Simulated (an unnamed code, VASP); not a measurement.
Two plane-wave programs on Tl

Contents of INCAR:

```
SYSTEM = Tl
PREC     = Accurate       ! precision mode
ENCUT    = 520            ! plane-wave cutoff, eV
EDIFF    = 1E-6           ! SCF threshold, eV
ISMEAR   = 0              ! smearing method
SIGMA    = 0.15           ! smearing width, eV
LREAL    = .FALSE.        ! projectors in reciprocal space
LASPH    = .TRUE.         ! aspherical terms in the spheres
NELM     = 100            ! most SCF steps
ALGO     = Fast           ! electronic algorithm
ISIF     = 2              ! what is computed and relaxed
LWAVE    = .FALSE.        ! write WAVECAR
LCHARG   = .FALSE.        ! write CHGCAR
GGA      = PS             ! functional
NBANDS   = 12             ! bands
```

File KPOINTS:

```
Automatic mesh
0
G
  18 18 18
  0 0 0
```

The input POSCAR:

```
Tl
1.0
   -1.8924750000      1.8924750000      2.0380500000
    1.8924750000     -1.8924750000      2.0380500000
    1.8924750000      1.8924750000     -2.0380500000
Tl
1
Direct
    0.0000000000      0.0000000000      0.0000000000
```

Input for the unnamed code:

```yaml
crystal:
  lattice:
    - [-1.892475, 1.892475, 2.03805]
    - [1.892475, -1.892475, 2.03805]
    - [1.892475, 1.892475, -2.03805]
  atoms:
    - { symbol: Tl, position: [0.0, 0.0, 0.0] }
basis:
  ecutwfc: 420
kpoints:
  mp_grid: { grid: [18, 18, 18] }
hamiltonian:
  xc: pbesol
scf:
  occupations: { method: gaussian, width: 0.15 }
output:
  forces: true
  stress: true
  eigenvalues: true
```

Change from the starting cell: strain -0.025 along x and y, +0.050 along z, atoms carried along.

Alike in both runs: task single point; functional PBEsol; k mesh 18 × 18 × 18; occupations gaussian, width 0.15 eV; no spin polarisation.

|  | VASP | unnamed code |
| --- | --- | --- |
| version | VASP 6.6.1 | unnamed code |
| potentials or method | VASP PAW PBE potentials, release 64 (Tl_d) | scalar-relativistic, plane waves, PAW |
| plane-wave cutoff (eV) | 520 | 420 |
| valence electrons in the cell | 13 | 13 |

```csv
,VASP,unnamed code,unnamed code less VASP
gap on the k mesh at the Fermi level (eV),none,none,-
pressure (GPa),-0.8,-0.7,+0.05
"traceless stress, the component that is largest in VASP (GPa)",-0.41,-0.41,+0.001
```

VASP's potentials were made for PBE, not for PBEsol. A gap of «none» marks a metal or a gap that the smearing closes.

Spin-orbit coupling is off throughout.

Run times:

|  | unnamed code | VASP |
| --- | --- | --- |
| wall time | 5.7 s | not given |
| run on | 1 thread | 1 core |
| processor | Arm Neoverse V2 | Intel Xeon 6975P-C (Granite Rapids) |
| launch command | `dft run input.yaml --threads 1 --pin off --max-ram 2560MiB --backend cpu --events-out ev --progress --plain --runs-dir out` | `mpirun -np 1 vasp_std > vasp.out` |

Each time is that of a single run on a host shared with other jobs, which can slow it. A run may also have computed things that aren't shown. The unnamed code was a development build. These times show the scale of the cost.
